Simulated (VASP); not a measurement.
Wanted: the native input for a VASP 6.6.1 run.

```yaml
Task: single point
Functional: PBEsol
Potentials_or_basis: VASP PAW PBE potentials, release 64 (Al, Ru_pv)
Cutoff: 520 eV
k_mesh: 12 × 12 × 4
Occupations: gaussian, width 0.1 eV
Spin: no spin polarisation
Dipole_correction: no
Further_INCAR_settings: ALGO = Fast; EDIFF = 1e-07; NBANDS = 29
```

The structure of Al2Ru lies in POSCAR:

```
Al2Ru
1.0
    3.1213577630      0.0000000000      0.0000000000
    0.0000000000      3.1213577630      0.0000000000
    0.3369241661      0.0000000000      8.4231041537
Al Ru
4 2
Direct
    0.5001463231      0.5000000000      0.1590290236
   -0.0001463231      0.0000000000      0.3409709764
    0.0001463231      0.0000000000      0.6590290236
    0.4998536769      0.5000000000      0.8409709764
    0.0000000000      0.0000000000      0.0000000000
    0.5000000000      0.5000000000      0.5000000000
```

This cell differs from its parent crystal: shear of c along a, cell held: +4.0 %, then relaxed in part.

These files were run (other wordings do the same):

INCAR

```
SYSTEM = Al2Ru
  PREC = Accurate
  ENCUT = 520
  EDIFF = 1E-7
  ISMEAR = 0
  SIGMA = 0.1
  LREAL = .FALSE.
  LASPH = .TRUE.
  NELM = 80
  ALGO = Fast
  ISIF = 2
  LWAVE = .FALSE.
  LCHARG = .TRUE.
  GGA = PS
  LELF = .TRUE.
  LVHAR = .TRUE.
  NBANDS = 29
```

KPOINTS

```
Automatic mesh
0
G
  12 12 4
  0 0 0
```

Potentials or basis: VASP PAW PBE potentials, release 64 (Al, Ru_pv).

The run is started by

```console
$ cat potpaw_PBE.64/Al/POTCAR potpaw_PBE.64/Ru_pv/POTCAR > POTCAR
$ mpirun -np 1 vasp_std > vasp.out
```

Results of the run:

The pressure is 0.3 GPa. The band gap on the k mesh is zero (bands 20 and 21 overlap by 0.17 eV).

Caveat: the cell differs from its parent crystal (shear of c along a, cell held: +4.0 %, then relaxed in part); the PAW data sets were made with another functional, which shifts forces and pressure a little.

It took 5.2 min on 1 thread of Intel(R) Xeon(R) Platinum 8488C (Sapphire Rapids) (shared host), peak memory 0.44 GiB.
